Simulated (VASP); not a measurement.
CdTe, 4 atoms in the cell. The cell holds a slab with vacuum, 4 atoms: a = 4.680 Å, b = 4.680 Å, c = 18.560 Å, α = 90.00°, β = 90.00°, γ = 120.00°.  This cell differs from its parent crystal: layers slid over each other, then relaxed in part.

```yaml
Program: VASP 6.6.1
Task: single point
Functional: PBE
Dispersion: D3(BJ)
Potentials_or_basis: VASP PAW PBE potentials, release 64 (Cd, Te)
Cutoff: 400 eV
k_mesh: 6 × 6 × 1
Occupations: gaussian, width 0.05 eV
Spin: no spin polarisation
Dipole_correction: yes
Further_INCAR_settings: ALGO = Normal; EDIFF = 1e-06; NBANDS = 26; NELMDL = -8
```

Potentials or basis: VASP PAW PBE potentials, release 64 (Cd, Te).

Command:

```sh
$ cat potpaw_PBE.64/Cd/POTCAR potpaw_PBE.64/Te/POTCAR > POTCAR
$ mpirun -np 1 vasp_std > vasp.out
```

Hardware: 1 thread of Intel Xeon 8481C, with other jobs on the host.

Question: Estimate the wall time of this run.

Answer: Run time: 93 s on 1 thread of Intel Xeon 8481C, on a shared host, peak memory 0.36 GiB. Counts: scf iterations 22, k points 7.
